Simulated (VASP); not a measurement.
## Cs: relaxation of cell and atoms with PBEsol

Cs:

```
Cs
1.0
    -3.02250    3.02250    3.02250
     3.02250   -3.02250    3.02250
     3.02250    3.02250   -3.02250
Cs
1
Direct
  0.00000 0.00000 0.00000
```

```yaml
Program: VASP 6.6.1
Task: relaxation of cell and atoms
Functional: PBEsol
Potentials_or_basis: VASP PAW PBE potentials, release 64 (Cs_sv)
Cutoff: 500 eV
k_mesh: 10 × 10 × 10
Occupations: fermi-dirac, width 0.05 eV
Spin: no spin polarisation
Dipole_correction: no
Further_INCAR_settings: ALGO = Normal; EDIFF = 1e-07; IBRION = 2; EDIFFG = -0.005; NSW = 60; ISIF = 3
```

```json
{"Relaxed volume": "108.22 Å³/atom", "Relaxed cell": "a = 5.200 Å, b = 5.200 Å, c = 5.200 Å, α = 109.47°, β = 109.47°, γ = 109.47°", "Space group after relaxing (to 0.1 Å)": "Im-3m (No. 229)", "Energy gained by relaxing": "0.3 meV/atom", "Ionic steps": "4", "Pressure after relaxing": "0.0 GPa", "Band gap on the k mesh": "zero (an odd number of electrons rules out a gap without spin polarisation)"}
```

Step by step:
```csv
step,energy change (eV),largest force (eV/Å),pressure (GPa),volume (Å³)
1,0.0000,0.0000,-0.04,110.45
2,-0.0001,0.0000,-0.03,110.02
3,-0.0003,0.0000,-0.01,108.73
4,-0.0003,0.0000,0.00,108.22
```

Final structure:
```cif
data_structure
_symmetry_space_group_name_H-M 'P 1'
_symmetry_Int_Tables_number 1
_cell_length_a 5.1996
_cell_length_b 5.1996
_cell_length_c 5.1996
_cell_angle_alpha 109.471
_cell_angle_beta 109.471
_cell_angle_gamma 109.471
_cell_volume 108.22
loop_
_atom_site_label
_atom_site_type_symbol
_atom_site_fract_x
_atom_site_fract_y
_atom_site_fract_z
_atom_site_occupancy
Cs1 Cs 0.00000 0.00000 0.00000 1
```

Levels at points of the mesh, in eV from the Fermi level:
```
           k point  band 1  band 2  band 3  band 4  band 5  band 6  band 7  band 8
(0.00, 0.00, 0.00)  -23.81  -10.52  -10.52  -10.52   -1.75    2.53    2.53    2.53
(0.50, 0.00, 0.00)  -23.80  -10.69  -10.58  -10.52    0.00    0.94    1.64    3.30
(0.50, 0.50, 0.50)  -23.80  -10.64  -10.64  -10.64    0.60    0.60    3.16    3.16
```

Run time: 110 s on 1 thread of Intel(R) Xeon(R) Processor (Emerald Rapids) (shared host), peak memory 0.26 GiB.

Caveat: the PAW data sets were made with another functional, which shifts forces and pressure a little; spin-orbit coupling is left out, which moves the levels of the heavy elements.
